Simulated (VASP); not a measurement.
A run of VASP 6.6.1 is set up as follows.

The input POSCAR:

```
Sb
1.0
   -1.5765401831      1.5765401831      2.7119384313
    1.5765401831     -1.5765401831      2.7119384313
    1.5765401831      1.5765401831     -2.7119384313
Sb
1
Direct
    0.0000000000      0.0000000000      0.0000000000
```

The input INCAR.step1:

```
PREC     = Accurate       # precision mode
ENCUT    = 400            # plane-wave cutoff, eV
EDIFF    = 1E-5           # SCF threshold, eV
ISMEAR   = -1             # smearing method
SIGMA    = 0.05           # smearing width, eV
LREAL    = False          # projectors in reciprocal space
LASPH    = True           # aspherical terms in the spheres
NELM     = 120            # most SCF steps
ALGO     = Normal         # electronic algorithm
ISIF     = 2              # what is computed and relaxed
LWAVE    = True           # write WAVECAR
LCHARG   = False          # write CHGCAR
GGA      = PE             # functional
NBANDS   = 14             # bands
GGA_COMPAT= False
```

The input INCAR.step2:

```
PREC     = Accurate       # precision mode
ENCUT    = 400            # plane-wave cutoff, eV
EDIFF    = 1E-6           # SCF threshold, eV
ISMEAR   = -1             # smearing method
SIGMA    = 0.05           # smearing width, eV
LREAL    = False          # projectors in reciprocal space
LASPH    = True           # aspherical terms in the spheres
NELM     = 120            # most SCF steps
ALGO     = Normal         # electronic algorithm
ISIF     = 2              # what is computed and relaxed
LWAVE    = False          # write WAVECAR
LCHARG   = False          # write CHGCAR
GGA      = PE             # functional
LHFCALC  = True           # exact exchange
AEXX     = 0.25           # exact-exchange fraction
PRECFOCK = Normal       
ISTART   = 1            
NBANDS   = 14             # bands
GGA_COMPAT= False
```

File KPOINTS:

```
Automatic mesh
0
Gamma
  8 8 8
```

Potentials or basis: VASP PAW PBE potentials, release 64 (Sb_d_GW).

Launch:

```console
$ cat potpaw_PBE.64/Sb_d_GW/POTCAR > POTCAR
$ cp INCAR.step1 INCAR
$ mpirun -np 1 vasp_std > vasp.out
$ cp INCAR.step2 INCAR
$ mpirun -np 1 vasp_std > vasp.out
```

Task: Predict the band gap on the k mesh.

Result: Zero (an odd number of electrons rules out a gap without spin polarisation).

Task: What does it give for the pressure?

Result: -1.2 GPa.

Stress tensor (GPa, compression positive):
```
-1.60  0.00  0.00
 0.00 -1.60  0.00
 0.00  0.00 -0.35
```

Caveat: the PAW data sets were made with another functional, which shifts forces and pressure a little; spin-orbit coupling is left out, which moves the levels of the heavy elements; an odd number of electrons without spin polarisation forces a metal; a magnetic or distorted state may lie lower.

Time and hardware: the PBE0 single point behind this took 62 min of wall time on one MPI rank of AMD EPYC 9R45 (Zen 5). The host was shared, so the time is rough.
